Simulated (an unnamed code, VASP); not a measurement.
## Cu: VASP beside the unnamed code

Contents of POSCAR:

```
Cu
1.0
    0.0000000000      1.8152665136      1.7884399149
    1.7884399149      0.0000000000      1.7884399149
    1.7884399149      1.8152665136      0.0000000000
Cu
1
Direct
    0.0000000000      0.0000000000      0.0000000000
```

The input INCAR.step1:

```
  PREC = Accurate
  ENCUT = 520
  ISMEAR = 0
  SIGMA = 0.15
  LREAL = False
  LASPH = True
  NELM = 60
  NBANDS = 12
  GGA = PE
  ALGO = Normal
  EDIFF = 1E-4
  LWAVE = True
  LCHARG = False
```

INCAR.step2

```
  PREC = Accurate
  ENCUT = 520
  EDIFF = 1E-7
  ISMEAR = 0
  SIGMA = 0.15
  LREAL = False
  LASPH = True
  NELM = 60
  ALGO = Normal
  ISIF = 2
  LWAVE = False
  LCHARG = True
  METAGGA = R2SCAN
  LMIXTAU = True
  LELF = True
  LVHAR = True
  NBANDS = 12
  ISTART = 1
```

The input KPOINTS:

```
regular mesh
0
Gamma
  28 28 28
```

Input for the unnamed code:

```yaml
crystal:
  lattice:
    - [0.0, 1.8152665136, 1.7884399149]
    - [1.7884399149, 0.0, 1.7884399149]
    - [1.7884399149, 1.8152665136, 0.0]
  atoms:
    - { symbol: Cu, position: [0.0, 0.0, 0.0] }
basis:
  ecutwfc: 500
kpoints:
  mp_grid: { grid: [28, 28, 28] }
hamiltonian:
  xc: r2scan
scf:
  occupations: { method: gaussian, width: 0.15 }
output:
  forces: true
  stress: true
  eigenvalues: true
```

Change from the starting cell: strain +0.0150 x Voigt [0, 1, 0, 0, 0, 0], atoms carried along.

Alike in both runs: task single point; functional r2SCAN; k mesh 28 × 28 × 28; occupations gaussian, width 0.15 eV; no spin polarisation.

```csv
,VASP,unnamed code
version,VASP 6.6.1,unnamed code
potentials or method,"VASP PAW PBE potentials, release 64 (Cu)","scalar-relativistic, plane waves, PAW"
plane-wave cutoff (eV),520,500
valence electrons in the cell,11,19
```

```csv
,VASP,unnamed code,unnamed code less VASP
gap on the k mesh at the Fermi level (eV),none,none,-
pressure (GPa),-1.8,-2.4,-0.60
"traceless stress, the component that is largest in VASP (GPa)",-0.66,-0.65,+0.014
```

VASP's potentials were made for PBE, not for r2SCAN. A gap of «none» marks a metal or a gap that the smearing closes. The functional is the same, so the differences come from potentials, cutoffs and numerics. VASP's potentials hold 11 valence electrons a cell and the unnamed code's 19, so a difference there can come from the potentials and not from the codes.

Cost of the runs:

|  | VASP | unnamed code |
| --- | --- | --- |
| wall time | not given | 73 s |
| run on | 1 core | 1 thread |
| processor | Intel Xeon 6975P-C (Granite Rapids) | Intel Xeon at 2.5 GHz (Skylake/Cascade Lake) |
| launch command | `mpirun -np 1 vasp_std > vasp.out` | `dft run input.yaml --threads 1 --pin off --max-ram 2560MiB --backend cpu --events-out ev --progress --plain --runs-dir out` |

Each run was timed once on a host shared with other jobs, which can slow it. A time includes anything else that the run computed. The unnamed code was a development build. These times show the scale of the cost.
